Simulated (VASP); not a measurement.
# LiCoAs (P4/nmm) in VASP: further runs

LiCoAs is run at these levels: LDA; tasks: electric field gradients.

All numbers are computed with VASP 6.6.1; they aren't measurements. Logs are shortened: lines on timing, memory, paths and dates and some standing lists are left out, and cuts for length are marked.

### 1 The cell of the first run

The structure is tetragonal, space group P4/nmm (No. 129). The conventional cell has a = 3.658 Å, b = 3.658 Å, c = 6.039 Å, α = 90.00°, β = 90.00°, γ = 90.00°. Li (site symmetry 4mm) has 6 As at 2.66 to 3.36 Å and 4 Co at 2.70 Å and 4 Li at 3.31 Å within 3.5 Å. Within 3.0 Å of Co (site symmetry -4m2) lie 4 As at 2.29 Å and 4 Co at 2.59 Å and 4 Li at 2.70 Å. As (site symmetry 4mm) has 4 Co at 2.29 Å and 5 Li at 2.66 to 2.68 Å within 3.0 Å.

### 2 Electric field gradients, LDA (13.47 Å³/atom)

The input, INCAR:

```
SYSTEM = LiCoAs
ALGO = Normal
EDIFF = 1E-8
ENCUT = 520
ISIF = 2
ISMEAR = -1
LASPH = .True.
LCHARG = .False.
LEFG = .True.
LREAL = .False.
LWAVE = .False.
NBANDS = 26
NELM = 80
PREC = Accurate
SIGMA = 0.05
```

The input, KPOINTS:

```
k-points
0
Gamma
  8 8 5
  0 0 0
```

The input, POSCAR:

```
LiCoAs
1.0
    3.6578597745      0.0000000000      0.0000000000
    0.0000000000      3.6578597745      0.0000000000
    0.0000000000      0.0000000000      6.0388986993
Li Co As
2 2 2
Direct
    0.0000000000      0.5000000000      0.6708414200
    0.5000000000      0.0000000000      0.3291585800
    0.5000000000      0.5000000000      0.0000000000
    0.0000000000      0.0000000000      0.0000000000
    0.5000000000      0.0000000000      0.7721379400
    0.0000000000      0.5000000000      0.2278620600
```

Potentials or basis: VASP PAW LDA potentials, release 64 (Li_sv, Co, As).

Started as:

```
$ cat potpaw_LDA.64/Li_sv/POTCAR potpaw_LDA.64/Co/POTCAR potpaw_LDA.64/As/POTCAR > POTCAR
$ mpirun -np 1 vasp_std > vasp.out
```

OUTCAR:

```text
SYSTEM = LiCoAs
   EDIFF = 1E-8
   ENCUT = 520
   ISIF = 2
   ISMEAR = -1
   LASPH = .True.
   LREAL = .False.
   NELM = 80
   PREC = Accurate

 ion  position               nearest neighbor table
   1  0.000  0.500  0.671-   5 2.66   5 2.66   5 2.66   5 2.66   6 2.68   3 2.70   3 2.70   4 2.70
                             4 2.70
   2  0.500  0.000  0.329-   6 2.66   6 2.66   6 2.66   6 2.66   5 2.68   3 2.70   4 2.70   4 2.70
                             3 2.70
   3  0.500  0.500  0.000-   5 2.29   6 2.29   5 2.29   6 2.29   4 2.59   4 2.59   4 2.59   4 2.59
                             1 2.70   2 2.70   2 2.70   1 2.70
   4  0.000  0.000  0.000-   5 2.29   6 2.29   6 2.29   5 2.29   3 2.59   3 2.59   3 2.59   3 2.59
                             2 2.70   1 2.70   2 2.70   1 2.70
   5  0.500  0.000  0.772-   3 2.29   4 2.29   3 2.29   4 2.29   1 2.66   1 2.66   1 2.66   1 2.66
                             2 2.68
   6  0.000  0.500  0.228-   3 2.29   4 2.29   4 2.29   3 2.29   2 2.66   2 2.66   2 2.66   2 2.66
                             1 2.68

  LATTYP: Found a simple tetragonal cell.
 ALAT       =     3.6578597745
 C/A-ratio  =     1.6509377263

  Lattice vectors:

 A1 = (   3.6578597745,   0.0000000000,   0.0000000000)
 A2 = (   0.0000000000,   3.6578597745,   0.0000000000)
 A3 = (   0.0000000000,   0.0000000000,   6.0388986993)

Analysis of symmetry for initial positions (statically):
=====================================================================
 Subroutine PRICEL returns:
 Original cell was already a primitive cell.

 Routine SETGRP: Setting up the symmetry group for a
 simple tetragonal supercell.

 Subroutine GETGRP returns: Found 16 space group operations
 (whereof  8 operations were pure point group operations)
 out of a pool of 16 trial point group operations.

The static configuration has the point symmetry D_2d.
 The point group associated with its full space group is D_4h.

Analysis of symmetry for dynamics (positions and initial velocities):
=====================================================================
 Subroutine PRICEL returns:
 Original cell was already a primitive cell.

 Routine SETGRP: Setting up the symmetry group for a
 simple tetragonal supercell.

 Subroutine GETGRP returns: Found 16 space group operations
 (whereof  8 operations were pure point group operations)
 out of a pool of 16 trial point group operations.

The dynamic configuration has the point symmetry D_2d.
 The point group associated with its full space group is D_4h.

 Subroutine INISYM returns: Found 16 space group operations
 (whereof  8 operations are pure point group operations),
 and found     1 'primitive' translations

----------------------------------------------------------------------------------------

                                     Primitive cell

  volume of cell :      80.8001

  direct lattice vectors                    reciprocal lattice vectors
     3.657859774  0.000000000  0.000000000     0.273383908  0.000000000  0.000000000
     0.000000000  3.657859774  0.000000000     0.000000000  0.273383908  0.000000000
     0.000000000  0.000000000  6.038898699     0.000000000  0.000000000  0.165593107

  length of vectors
     3.657859774  3.657859774  6.038898699     0.273383908  0.273383908  0.165593107

  position of ions in fractional coordinates (direct lattice)
     0.000000000  0.500000000  0.670841420
     0.500000000  0.000000000  0.329158580
     0.500000000  0.500000000  0.000000000
     0.000000000  0.000000000  0.000000000
     0.500000000  0.000000000  0.772137940
     0.000000000  0.500000000  0.227862060

  ion indices of the primitive-cell ions
   primitive index   ion index
                 1           1
                 2           2
                 3           3
                 4           4
                 5           5
                 6           6

----------------------------------------------------------------------------------------

 KPOINTS: k-points

Automatic generation of k-mesh.
 Grid dimensions read from file:
 generate k-points for:    8    8    5

 Generating k-lattice:

  Cartesian coordinates                     Fractional coordinates (reciprocal lattice)
     0.034172988  0.000000000  0.000000000     0.125000000  0.000000000  0.000000000
     0.000000000  0.034172988  0.000000000     0.000000000  0.125000000  0.000000000
     0.000000000  0.000000000  0.033118621     0.000000000  0.000000000  0.200000000

  Length of vectors
     0.034172988  0.034172988  0.033118621

  Shift w.r.t. Gamma in fractional coordinates (k-lattice)
     0.000000000  0.000000000  0.000000000

 Subroutine IBZKPT returns following result:
 ===========================================

 Found     45 irreducible k-points:

 Following reciprocal coordinates:
            Coordinates               Weight
  0.000000  0.000000  0.000000      1.000000
  0.125000  0.000000  0.000000      4.000000
  0.250000  0.000000  0.000000      4.000000
  0.375000  0.000000  0.000000      4.000000
  0.500000  0.000000  0.000000      2.000000
  0.125000  0.125000  0.000000      4.000000
[... 16 lines left out ...]
  0.375000  0.125000  0.200000     16.000000
  0.500000  0.125000  0.200000      8.000000
 [... further k-points ...]
   k-points           NKPTS =     45   k-points in BZ     NKDIM =     45   number of bands    NBANDS=     26
   number of dos      NEDOS =    301   number of ions     NIONS =      6
   total plane-waves  NPLWV =  37632
   dimension x,y,z NGX =    28 NGY =   28 NGZ =   48
   dimension x,y,z NGXF=    56 NGYF=   56 NGZF=   96
   ions per type =               2   2   2
   NGX,Y,Z   is equivalent  to a cutoff of  12.73, 12.73, 13.21 a.u.
   NGXF,Y,Z  is equivalent  to a cutoff of  25.45, 25.45, 26.43 a.u.
 SYSTEM =  LiCoAs
   PREC   = accura    normal or accurate (medium, high low for compatibility)
   ISTART =      0    job   : 0-new  1-cont  2-samecut
   ICHARG =      2    charge: 1-file 2-atom 10-const
   ISPIN  =      1    spin polarized calculation?
   LNONCOLLINEAR =      F non collinear calculations
   LSORBIT =      F    spin-orbit coupling
   LASPH  =      T    aspherical Exc in radial PAW
   ENCUT  =  520.0 eV  38.22 Ry    6.18 a.u.   6.80  6.80 11.23*2*pi/ulx,y,z
   NELM   =     80;   NELMIN=  2; NELMDL= -5     # of ELM steps
   EDIFF  = 0.1E-07   stopping-criterion for ELM
   LREAL  =      F    real-space projection
   EDIFFG = 0.1E-06   stopping-criterion for IOM
   NSW    =      0    number of steps for IOM
   IBRION =     -1    ionic relax: 0-MD 1-quasi-New 2-CG
   NFREE  =      0    steps in history (QN), initial steepest desc. (CG)
   ISIF   =      2    stress and relaxation
   ISYM   =      2    0-nonsym 1-usesym 2-fastsym
   POTIM  = 0.5000    time-step for ionic-motion
   TEBEG  =    0.0;   TEEND  =   0.0 temperature during run
   PSTRESS=    0.0 pullay stress
   NELECT =      34.0000    total number of electrons
   NUPDOWN=      -1.0000    fix difference up-down
   EMIN   =  10.00;   EMAX   =-10.00  energy-range for DOS
   EFERMI =   0.00;   METHOD = LEGACY
   ISMEAR =    -1;   SIGMA  =   0.05  broadening in eV -4-tet -1-fermi 0-gaus
   EFERMI_NEDOS =   21; number of points for ismear=-14 and -15
   IALGO  =     38    algorithm
   IMIX   =      4    mixing-type and parameters
     AMIX     =   0.40;   BMIX     =  1.00
     AMIX_MAG =   1.60;   BMIX_MAG =  1.00
  volume/ion in A,a.u.               =      13.47        90.88
  Fermi-wavevector in a.u.,A,eV,Ry     =   1.226772  2.318263 20.476354  1.504970
  Thomas-Fermi vector in A             =   2.361760
   LORBIT       =      0    0 simple, 1 ext, 2 COOP (PROOUT), +10 PAW based schemes
   GGA     = CA    functional components
   LHFCALC =     F    Hartree Fock is set to
   AEXX    =    0.0000 exact exchange contribution
   IVDW    =     0    specifies the selected vdW correction
   LEPSILON=     F    determine dielectric tensor
   LRPA    =     F    only Hartree local field effects (RPA)
 non-spin polarized calculation
  energy-cutoff  :      520.00
  volume of cell :       80.80
 maximum number of plane-waves:      2228
 NGX is ok and might be reduce to    28
   NGX = 13   NGY = 13   NGZ = 23

 number of electron      33.9999980 magnetization

 Free energy of the ion-electron system (eV)
  ---------------------------------------------------
  ext. energy  EPLUGINS =         0.00000000
  ---------------------------------------------------
  free energy    TOTEN  =       -34.65693767 eV

  energy without entropy =      -34.62115596  energy(sigma->0) =      -34.63904681

 E-fermi :   6.6223     XC(G=0): -10.9224

 val. band max:        6.5849348966   @ k =   0.3750   0.1250   0.0000
 cond. band min:       6.6494389222   @ k =   0.5000   0.5000   0.0000
 fundamental gap:      0.0645040256
 Fermi energy:         6.6222525943

 k-point     1 :       0.0000    0.0000    0.0000
  band No.  band energies     occupation
      1     -38.6105      2.00000
      2     -38.6040      2.00000
      3      -6.6317      2.00000
      4      -4.9283      2.00000
      5       0.4205      2.00000
      6       1.9449      2.00000
[... 18 lines left out ...]
     25      12.5300      0.00000
     26      12.5300      0.00000

 k-point     2 :       0.1250    0.0000    0.0000
  band No.  band energies     occupation
      1     -38.6101      2.00000
      2     -38.6041      2.00000
      3      -6.5127      2.00000
      4      -4.9014      2.00000
      5       0.5578      2.00000
      6       1.9924      2.00000
[... 18 lines left out ...]
     25      12.7885      0.00000
[... 608 lines left out ...]
     25      13.2536      0.00000
     26      13.7275      0.00000

 k-point    24 :       0.5000    0.1250    0.2000
  band No.  band energies     occupation
      1     -38.6060      2.00000
      2     -38.6060      2.00000
      3      -5.1369      2.00000
      4      -5.1369      2.00000
      5       0.9029      2.00000
      6       0.9029      2.00000
[... 18 lines left out ...]
     25      13.2273      0.00000
     26      13.2273      0.00000

 [... further k-points ...]

------------------------ aborting loop because EDIFF is reached ----------------------------------------

  FORCE on cell =-STRESS in cart. coord.  units (eV):
  Direction    XX          YY          ZZ          XY          YZ          ZX
  --------------------------------------------------------------------------------------
  -------------------------------------------------------------------------------------
  Total        0.1517209      0.1517209     -0.3100088      0.0000000      0.0000000      0.0000000
  in kB        3.0084587      3.0084587     -6.1471355      0.0000000      0.0000000      0.0000000
  external PRESSURE =      -0.0434060 kB  Pullay stress =       0.0000000 kB

 VOLUME and BASIS-vectors are now :
 -----------------------------------------------------------------------------
  energy-cutoff  :      520.00
  volume of cell :       80.80
      direct lattice vectors                 reciprocal lattice vectors
     3.657859774  0.000000000  0.000000000     0.273383908  0.000000000  0.000000000
     0.000000000  3.657859774  0.000000000     0.000000000  0.273383908  0.000000000
     0.000000000  0.000000000  6.038898699     0.000000000  0.000000000  0.165593107

 POSITION                                       TOTAL-FORCE (eV/Angst)
 -----------------------------------------------------------------------------------
      0.00000      1.82893      4.05114         0.000000      0.000000     -0.025639
      1.82893      0.00000      1.98776         0.000000      0.000000      0.025639
      1.82893      1.82893      0.00000        -0.000000      0.000000      0.000000
      0.00000      0.00000      0.00000         0.000000      0.000000      0.000000
      1.82893      0.00000      4.66286         0.000000      0.000000     -0.196342
      0.00000      1.82893      1.37604         0.000000      0.000000      0.196342
 -----------------------------------------------------------------------------------
    total drift:                                0.000000      0.000000     -0.000000

  FREE ENERGIE OF THE ION-ELECTRON SYSTEM (eV)
  ---------------------------------------------------
  free  energy   TOTEN  =       -34.6569376670 eV

  energy  without entropy=      -34.6211559558  energy(sigma->0) =      -34.63904681

 Electric field gradients (V/A^2)
---------------------------------------------------------------------
 ion       V_xx      V_yy      V_zz      V_xy      V_xz      V_yz
---------------------------------------------------------------------
   1       0.388     0.388    -0.776    -0.000     0.000    -0.000
   2       0.388     0.388    -0.776    -0.000     0.000     0.000
   3      -0.338    -0.338     0.676     0.000     0.000     0.000
   4      -0.338    -0.338     0.676    -0.000    -0.000    -0.000
   5      26.829    26.829   -53.657     0.000    -0.000     0.000
   6      26.829    26.829   -53.657     0.000     0.000     0.000
---------------------------------------------------------------------

 Electric field gradients after diagonalization (V/A^2)
 (convention: |V_zz| > |V_xx| > |V_yy|)
----------------------------------------------------------------------
 ion       V_xx      V_yy      V_zz     asymmetry (V_yy - V_xx)/ V_zz
----------------------------------------------------------------------
   1       0.388     0.388    -0.776       0.000
   2       0.388     0.388    -0.776       0.000
   3      -0.338    -0.338     0.676       0.000
   4      -0.338    -0.338     0.676       0.000
   5      26.829    26.829   -53.657       0.000
   6      26.829    26.829   -53.657       0.000
----------------------------------------------------------------------

           NMR quadrupolar parameters

 Cq : quadrupolar parameter    Cq=e*Q*V_zz/h
 eta: asymmetry parameters     (V_yy - V_xx)/ V_zz
 Q  : nuclear electric quadrupole moment in mb (millibarn)
----------------------------------------------------------------------
 ion       Cq(MHz)       eta       Q (mb)
----------------------------------------------------------------------
   1      -0.002       0.000       1.000
   2      -0.002       0.000       1.000
   3       0.002       0.000       1.000
   4       0.002       0.000       1.000
   5      -0.130       0.000       1.000
   6      -0.130       0.000       1.000
----------------------------------------------------------------------
```

It took 2 min on 1 thread of Intel Xeon 8259CL, shared host; peak memory 0.22 GiB.

Results:

- Free energy: -34.6569 eV
- Largest force: 0.196 eV/Å
- Band gap on the k mesh: zero (bands 17 and 18 overlap by 1.95 eV)
- Largest electric field gradient by atom: Li -0.8; Co +0.7; As -53.7 V/Å²

Forces on the atoms (eV/Å):
```
Li   0.000  0.000 -0.026
Li   0.000  0.000  0.026
Co   0.000  0.000  0.000
Co   0.000  0.000  0.000
As   0.000  0.000 -0.196
As   0.000  0.000  0.196
```

Electric field gradients, principal values (V/Å²):
| atom | least | middle | greatest (by size) |
| --- | --- | --- | --- |
| 1 Li | 0.388 | 0.388 | -0.776 |
| 2 Li | 0.388 | 0.388 | -0.776 |
| 3 Co | -0.338 | -0.338 | 0.676 |
| 4 Co | -0.338 | -0.338 | 0.676 |
| 5 As | 26.829 | 26.829 | -53.657 |
| 6 As | 26.829 | 26.829 | -53.657 |

Caveat: the cutoff is under 1.25 times the usual one of these potentials, so pressure, stress and relaxed cells hold a basis-set (Pulay) error; without QUAD_EFG the Cq values of the log hold for a quadrupole moment of 1 mb, not for the nuclei; the run has no spin polarisation. Spin polarisation is off, so any magnetic state and its effect on volume and gap are missing.

(Part 1 of 3 ends here.)
